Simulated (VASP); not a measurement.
# Si2Ni (Fm-3m) in VASP: a series of runs

The runs below take Si2Ni through single point, relaxation of cell and atoms, with PBE.

Program: VASP 6.6.1. These are calculated values, not measurements. Logs are shortened: lines on timing, memory, paths and dates and some standing lists are left out, and cuts for length are marked.

### Step 1. The cell of the first run

Symmetry: Fm-3m, No. 225, cubic system. The conventional cell has a = 5.443 Å, b = 5.443 Å, c = 5.443 Å, α = 90.00°, β = 90.00°, γ = 90.00°. Si (site symmetry -43m) has 4 Ni at 2.36 Å and 6 Si at 2.72 Å within 3.1 Å. Ni (site symmetry m-3m) has 8 Si at 2.36 Å within 3.1 Å.

### Step 2. Single point, PBE

INCAR reads:

```
SYSTEM = Si2Ni
  ALGO = Normal
  EDIFF = 1E-6
  ENCUT = 600
  GGA = PE
  GGA_COMPAT = .False.
  ISIF = 2
  ISMEAR = 1
  LASPH = .True.
  LCHARG = .True.
  LELF = .True.
  LREAL = .False.
  LVHAR = .True.
  LWAVE = .False.
  NBANDS = 16
  NELM = 120
  PREC = Accurate
  SIGMA = 0.1
```

KPOINTS reads:

```
k-points
0
Gamma
  12 12 12
  0 0 0
```

POSCAR reads:

```
Si2Ni
1.0
    0.0000000000      2.7214382154      2.7214382154
    2.7214382154      0.0000000000      2.7214382154
    2.7214382154      2.7214382154      0.0000000000
Si Ni
2 1
Direct
    0.2500000000      0.2500000000      0.2500000000
    0.7500000000      0.7500000000      0.7500000000
    0.0000000000      0.0000000000      0.0000000000
```

Potentials or basis: VASP PAW PBE potentials, release 64 (Si, Ni).

Run with:

```sh
> cat potpaw_PBE.64/Si/POTCAR potpaw_PBE.64/Ni/POTCAR > POTCAR
> mpirun -np 1 vasp_std > vasp.out
```

OUTCAR:

```text
SYSTEM = Si2Ni
   EDIFF = 1E-6
   ENCUT = 600
   GGA = PE
   ISIF = 2
   ISMEAR = 1
   LASPH = .True.
   LREAL = .False.
   NELM = 120
   PREC = Accurate

 ion  position               nearest neighbor table
   1  0.250  0.250  0.250-   3 2.36   3 2.36   3 2.36   3 2.36   2 2.72   2 2.72   2 2.72   2 2.72
                             2 2.72   2 2.72
   2  0.750  0.750  0.750-   3 2.36   3 2.36   3 2.36   3 2.36   1 2.72   1 2.72   1 2.72   1 2.72
                             1 2.72   1 2.72
   3  0.000  0.000  0.000-   1 2.36   2 2.36   2 2.36   2 2.36   2 2.36   1 2.36   1 2.36   1 2.36

  LATTYP: Found a face centered cubic cell.
 ALAT       =     5.4428764308

  Lattice vectors:

 A1 = (   0.0000000000,   2.7214382154,   2.7214382154)
 A2 = (   2.7214382154,   0.0000000000,   2.7214382154)
 A3 = (   2.7214382154,   2.7214382154,   0.0000000000)

Analysis of symmetry for initial positions (statically):
=====================================================================
 Subroutine PRICEL returns:
 Original cell was already a primitive cell.

 Routine SETGRP: Setting up the symmetry group for a
 face centered cubic supercell.

 Subroutine GETGRP returns: Found 48 space group operations
 (whereof 48 operations were pure point group operations)
 out of a pool of 48 trial point group operations.

The static configuration has the point symmetry O_h .

Analysis of symmetry for dynamics (positions and initial velocities):
=====================================================================
 Subroutine PRICEL returns:
 Original cell was already a primitive cell.

 Routine SETGRP: Setting up the symmetry group for a
 face centered cubic supercell.

 Subroutine GETGRP returns: Found 48 space group operations
 (whereof 48 operations were pure point group operations)
 out of a pool of 48 trial point group operations.

The dynamic configuration has the point symmetry O_h .

 Subroutine INISYM returns: Found 48 space group operations
 (whereof 48 operations are pure point group operations),
 and found     1 'primitive' translations

----------------------------------------------------------------------------------------

                                     Primitive cell

  volume of cell :      40.3112

  direct lattice vectors                    reciprocal lattice vectors
     0.000000000  2.721438215  2.721438215    -0.183726383  0.183726383  0.183726383
     2.721438215  0.000000000  2.721438215     0.183726383 -0.183726383  0.183726383
     2.721438215  2.721438215  0.000000000     0.183726383  0.183726383 -0.183726383

  length of vectors
     3.848694833  3.848694833  3.848694833     0.318223430  0.318223430  0.318223430

  position of ions in fractional coordinates (direct lattice)
     0.250000000  0.250000000  0.250000000
     0.750000000  0.750000000  0.750000000
     0.000000000  0.000000000  0.000000000

  ion indices of the primitive-cell ions
   primitive index   ion index
                 1           1
                 2           2
                 3           3

----------------------------------------------------------------------------------------

 KPOINTS: k-points

Automatic generation of k-mesh.
 Grid dimensions read from file:
 generate k-points for:   12   12   12

 Generating k-lattice:

  Cartesian coordinates                     Fractional coordinates (reciprocal lattice)
    -0.015310532  0.015310532  0.015310532     0.083333333  0.000000000  0.000000000
     0.015310532 -0.015310532  0.015310532     0.000000000  0.083333333  0.000000000
     0.015310532  0.015310532 -0.015310532     0.000000000  0.000000000  0.083333333

  Length of vectors
     0.026518619  0.026518619  0.026518619

  Shift w.r.t. Gamma in fractional coordinates (k-lattice)
     0.000000000  0.000000000  0.000000000

 Subroutine IBZKPT returns following result:
 ===========================================

 Found     72 irreducible k-points:

 Following reciprocal coordinates:
            Coordinates               Weight
  0.000000  0.000000  0.000000      1.000000
  0.083333  0.000000  0.000000      8.000000
  0.166667  0.000000  0.000000      8.000000
  0.250000  0.000000  0.000000      8.000000
  0.333333  0.000000  0.000000      8.000000
  0.416667  0.000000  0.000000      8.000000
[... 16 lines left out ...]
  0.500000  0.166667  0.000000     24.000000
 -0.416667  0.166667  0.000000     24.000000
 [... further k-points ...]
   k-points           NKPTS =     72   k-points in BZ     NKDIM =     72   number of bands    NBANDS=     16
   number of dos      NEDOS =    301   number of ions     NIONS =      3
   total plane-waves  NPLWV =  32768
   dimension x,y,z NGX =    32 NGY =   32 NGZ =   32
   dimension x,y,z NGXF=    64 NGYF=   64 NGZF=   64
   ions per type =               2   1
   NGX,Y,Z   is equivalent  to a cutoff of  13.82, 13.82, 13.82 a.u.
   NGXF,Y,Z  is equivalent  to a cutoff of  27.65, 27.65, 27.65 a.u.
 SYSTEM =  Si2Ni
   PREC   = accura    normal or accurate (medium, high low for compatibility)
   ISTART =      0    job   : 0-new  1-cont  2-samecut
   ICHARG =      2    charge: 1-file 2-atom 10-const
   ISPIN  =      1    spin polarized calculation?
   LNONCOLLINEAR =      F non collinear calculations
   LSORBIT =      F    spin-orbit coupling
   LASPH  =      T    aspherical Exc in radial PAW
   ENCUT  =  600.0 eV  44.10 Ry    6.64 a.u.   7.69  7.69  7.69*2*pi/ulx,y,z
   NELM   =    120;   NELMIN=  2; NELMDL= -5     # of ELM steps
   EDIFF  = 0.1E-05   stopping-criterion for ELM
   LREAL  =      F    real-space projection
   EDIFFG = 0.1E-04   stopping-criterion for IOM
   NSW    =      0    number of steps for IOM
   IBRION =     -1    ionic relax: 0-MD 1-quasi-New 2-CG
   NFREE  =      0    steps in history (QN), initial steepest desc. (CG)
   ISIF   =      2    stress and relaxation
   ISYM   =      2    0-nonsym 1-usesym 2-fastsym
   POTIM  = 0.5000    time-step for ionic-motion
   TEBEG  =    0.0;   TEEND  =   0.0 temperature during run
   PSTRESS=    0.0 pullay stress
   NELECT =      18.0000    total number of electrons
   NUPDOWN=      -1.0000    fix difference up-down
   EMIN   =  10.00;   EMAX   =-10.00  energy-range for DOS
   EFERMI =   0.00;   METHOD = LEGACY
   ISMEAR =     1;   SIGMA  =   0.10  broadening in eV -4-tet -1-fermi 0-gaus
   EFERMI_NEDOS =   21; number of points for ismear=-14 and -15
   IALGO  =     38    algorithm
   IMIX   =      4    mixing-type and parameters
     AMIX     =   0.40;   BMIX     =  1.00
     AMIX_MAG =   1.60;   BMIX_MAG =  1.00
  volume/ion in A,a.u.               =      13.44        90.68
  Fermi-wavevector in a.u.,A,eV,Ry     =   1.251288  2.364591 21.302928  1.565721
  Thomas-Fermi vector in A             =   2.385242
   LORBIT       =      0    0 simple, 1 ext, 2 COOP (PROOUT), +10 PAW based schemes
   GGA     = PE    functional components
   LHFCALC =     F    Hartree Fock is set to
   AEXX    =    0.0000 exact exchange contribution
   IVDW    =     0    specifies the selected vdW correction
   LEPSILON=     F    determine dielectric tensor
   LRPA    =     F    only Hartree local field effects (RPA)
 non-spin polarized calculation
 Methfessel and Paxton  Order N= 1 SIGMA  =   0.10
  energy-cutoff  :      600.00
  volume of cell :       40.31
 maximum number of plane-waves:      1363
   NGX = 15   NGY = 15   NGZ = 15

 number of electron      17.9999999 magnetization

 Free energy of the ion-electron system (eV)
  ---------------------------------------------------
  ext. energy  EPLUGINS =         0.00000000
  ---------------------------------------------------
  free energy    TOTEN  =       -17.36548198 eV

  energy without entropy =      -17.36497795  energy(sigma->0) =      -17.36531397

 E-fermi :  10.1153     XC(G=0): -11.4932

 val. band max:       10.0957658032   @ k =  -0.4167   0.4167   0.0000
 cond. band min:      10.1195365669   @ k =   0.5000   0.3333   0.0000
 fundamental gap:      0.0237707637
 Fermi energy:        10.1153094392

 k-point     1 :       0.0000    0.0000    0.0000
  band No.  band energies     occupation
      1      -3.5056      2.00000
      2       5.0851      2.00000
      3       5.0851      2.00000
      4       5.0851      2.00000
      5       6.7565      2.00000
      6       6.7565      2.00000
[... 8 lines left out ...]
     15      14.8347      0.00000
     16      14.8347      0.00000

 k-point     2 :       0.0833    0.0000    0.0000
  band No.  band energies     occupation
      1      -3.4042      2.00000
      2       4.8674      2.00000
      3       5.1175      2.00000
      4       5.1175      2.00000
      5       6.7375      2.00000
      6       6.7375      2.00000
[... 8 lines left out ...]
     15      14.4810      0.00000
     16      14.6657      0.00000

 k-point     3 :       0.1667    0.0000    0.0000
  band No.  band energies     occupation
      1      -3.1017      2.00000
      2       4.2635      2.00000
      3       5.2064      2.00000
      4       5.2064      2.00000
      5       6.6968      2.00000
      6       6.6968      2.00000
[... 8 lines left out ...]
     15      14.5948      0.00000
     16      15.0779      0.00000

 k-point     4 :       0.2500    0.0000    0.0000
  band No.  band energies     occupation
      1      -2.6034      2.00000
      2       3.3638      2.00000
      3       5.3250      2.00000
      4       5.3250      2.00000
      5       6.6782      2.00000
      6       6.6782      2.00000
[... 8 lines left out ...]
     15      15.6003      0.00000
     16      16.2551      0.00000
[... 324 lines left out ...]
 k-point    22 :       0.4167    0.1667    0.0000
  band No.  band energies     occupation
      1      -1.3137      2.00000
      2       2.0976      2.00000
      3       5.2273      2.00000
      4       5.4170      2.00000
      5       5.9679      2.00000
      6       6.8000      2.00000
[... 8 lines left out ...]
     15      19.4144      0.00000
     16      19.7805      0.00000

 k-point    23 :       0.5000    0.1667    0.0000
  band No.  band energies     occupation
      1      -0.4414      2.00000
      2       1.0311      2.00000
      3       5.0406      2.00000
      4       5.5414      2.00000
      5       5.9329      2.00000
      6       6.7711      2.00000
[... 8 lines left out ...]
     15      19.5659      0.00000
     16      20.0737      0.00000

 k-point    24 :      -0.4167    0.1667    0.0000
  band No.  band energies     occupation
      1      -0.1441      2.00000
      2       0.6950      2.00000
      3       4.8478      2.00000
      4       5.6603      2.00000
      5       6.0473      2.00000
      6       6.6841      2.00000
[... 8 lines left out ...]
     15      18.1528      0.00000
     16      18.5087      0.00000

 [... further k-points ...]

------------------------ aborting loop because EDIFF is reached ----------------------------------------

  FORCE on cell =-STRESS in cart. coord.  units (eV):
  Direction    XX          YY          ZZ          XY          YZ          ZX
  --------------------------------------------------------------------------------------
  -------------------------------------------------------------------------------------
  Total       -0.0225608     -0.0225608     -0.0225608      0.0000000      0.0000000     -0.0000000
  in kB       -0.8966825     -0.8966825     -0.8966825      0.0000000      0.0000000     -0.0000000
  external PRESSURE =      -0.8966825 kB  Pullay stress =       0.0000000 kB

 VOLUME and BASIS-vectors are now :
 -----------------------------------------------------------------------------
  energy-cutoff  :      600.00
  volume of cell :       40.31
      direct lattice vectors                 reciprocal lattice vectors
     0.000000000  2.721438215  2.721438215    -0.183726383  0.183726383  0.183726383
     2.721438215  0.000000000  2.721438215     0.183726383 -0.183726383  0.183726383
     2.721438215  2.721438215  0.000000000     0.183726383  0.183726383 -0.183726383

 POSITION                                       TOTAL-FORCE (eV/Angst)
 -----------------------------------------------------------------------------------
      1.36072      1.36072      1.36072        -0.000000     -0.000000     -0.000000
      4.08216      4.08216      4.08216         0.000000      0.000000      0.000000
      0.00000      0.00000      0.00000        -0.000000     -0.000000     -0.000000
 -----------------------------------------------------------------------------------
    total drift:                                0.000000     -0.000000      0.000000

  FREE ENERGIE OF THE ION-ELECTRON SYSTEM (eV)
  ---------------------------------------------------
  free  energy   TOTEN  =       -17.3654819811 eV

  energy  without entropy=      -17.3649779475  energy(sigma->0) =      -17.36531397
```

Run time: 36 s. Hardware: 1 thread of Intel Xeon 8481C, shared host; peak memory 0.21 GiB.

Results:

```
Free energy            : -17.3655 eV
Pressure               : -0.1 GPa
Band gap on the k mesh : zero (bands 9 and 10 overlap by 2.14 eV)
```

### Step 3. Relaxation of cell and atoms, PBE

This run uses another cell than the first one, of 13.02 Å³/atom.

INCAR reads:

```
SYSTEM = Si2Ni
PREC     = Accurate       ! precision mode
ENCUT    = 600            ! plane-wave cutoff, eV
EDIFF    = 1E-7           ! SCF threshold, eV
ISMEAR   = 1              ! smearing method
SIGMA    = 0.1            ! smearing width, eV
LREAL    = .False.        ! projectors in reciprocal space
LASPH    = .True.         ! aspherical terms in the spheres
NELM     = 120            ! most SCF steps
ALGO     = Normal         ! electronic algorithm
ISIF     = 3              ! what is computed and relaxed
LWAVE    = .False.        ! write WAVECAR
LCHARG   = .False.        ! write CHGCAR
GGA      = PE             ! functional
IBRION   = 2              ! ionic algorithm
NSW      = 80             ! ionic steps
EDIFFG   = -0.005         ! ionic threshold
GGA_COMPAT= .False.      
NELMIN   = 4
```

KPOINTS reads:

```
Automatic mesh
0
Gamma
  12 12 12
  0 0 0
```

POSCAR reads:

```
Si2Ni
1.0
    0.0000000000      2.6931550000      2.6931550000
    2.6931550000      0.0000000000      2.6931550000
    2.6931550000      2.6931550000      0.0000000000
Si Ni
2 1
Direct
    0.2500000000      0.2500000000      0.2500000000
    0.7500000000      0.7500000000      0.7500000000
    0.0000000000      0.0000000000      0.0000000000
```

Potentials or basis: VASP PAW PBE potentials, release 64 (Si, Ni).

Run with:

```sh
> cat potpaw_PBE.64/Si/POTCAR potpaw_PBE.64/Ni/POTCAR > POTCAR
> mpirun -np 1 vasp_std > vasp.out
```

It took 95 s on 1 thread of Intel Xeon 8481C, shared host; peak memory 0.2 GiB.

It converged, with:

```yaml
Free_energy: -17.3652 eV
Relaxed_volume: 13.44 Å³/atom
Relaxed_cell: a = 3.849 Å, b = 3.849 Å, c = 3.849 Å, α = 60.00°, β = 60.00°, γ = 60.00°
Space_group_after_relaxing_to_0.1_Å: Fm-3m (No. 225)
Energy_gained_by_relaxing: 6.1 meV/atom
Ionic_steps: 3
Pressure_after_relaxing: 0.0 GPa
Band_gap_on_the_k_mesh: zero (bands 9 and 10 overlap by 2.14 eV)
```

The path:
| step | energy change (eV) | largest force (eV/Å) | pressure (GPa) | volume (Å³) |
| --- | --- | --- | --- | --- |
| 1 | 0.0000 | 0.0000 | 4.83 | 39.07 |
| 2 | -0.0076 | 0.0000 | -3.27 | 41.33 |
| 3 | -0.0183 | 0.0000 | -0.02 | 40.32 |

Final structure:
```
Si Ni
1.0
     0.00000    2.72164    2.72164
     2.72164    0.00000    2.72164
     2.72164    2.72164    0.00000
Si Ni
2 1
Cartesian
  1.3608 1.3608 1.3608
  4.0825 4.0825 4.0825
  0.0000 0.0000 0.0000
```

Levels at points of the mesh, in eV from the Fermi level:
| k point | band 5 | band 6 | band 7 | band 8 | band 9 | band 10 | band 11 | band 12 | band 13 |
| --- | --- | --- | --- | --- | --- | --- | --- | --- | --- |
| (0.00, 0.00, 0.00) | -3.36 | -3.36 | -0.42 | 1.71 | 1.71 | 1.71 | 2.36 | 2.36 | 2.36 |
| (0.50, 0.00, 0.00) | -3.57 | -3.18 | -3.18 | -1.35 | -1.35 | 1.79 | 1.83 | 1.83 | 2.53 |
| (0.50, 0.50, 0.00) | -4.39 | -3.45 | -3.45 | -3.29 | -2.97 | -0.41 | 1.50 | 7.78 | 8.18 |

Spin polarisation is off, so any magnetic state and its effect on volume and gap are missing.

The gap in the log of VASP goes by the Fermi energy; the results here count the filled bands.